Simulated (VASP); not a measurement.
ZrTi6O16 (a cell with a defect), 23 atoms in the cell. The cell holds a defect, 23 atoms: a = 6.567 Å, b = 6.567 Å, c = 5.927 Å, α = 90.00°, β = 90.00°, γ = 90.00°. 

| Quantity | Value |
| --- | --- |
| Program | VASP 6.6.1 |
| Task | single point |
| Functional | PBE |
| Potentials or basis | VASP PAW PBE potentials, release 64 (Ti_sv, O, Zr_sv) |
| Cutoff | 520 eV |
| k mesh | 1 × 1 × 1, shifted |
| Occupations | fermi-dirac, width 0.01 eV |
| Spin | no spin polarisation |
| Dipole correction | no |
| Charge | -4 |
| Further INCAR settings | ALGO = Normal; EDIFF = 1e-06; NBANDS = 107; NELECT = 184.0 |

Potentials or basis: VASP PAW PBE potentials, release 64 (Ti_sv, O, Zr_sv).

The run is started by

```sh
$ cat potpaw_PBE.64/Ti_sv/POTCAR potpaw_PBE.64/O/POTCAR potpaw_PBE.64/Zr_sv/POTCAR > POTCAR
$ mpirun -np 1 vasp_std > vasp.out
```

Hardware: 1 thread of Intel(R) Xeon(R) 6975P-C (Granite Rapids) (shared host).

Q: How long does it take, and how much memory?

A: Wall time 2.7 min on 1 thread of Intel(R) Xeon(R) 6975P-C (Granite Rapids) (shared host), peak memory 0.36 GiB. Counts: scf iterations 20, k points 4.
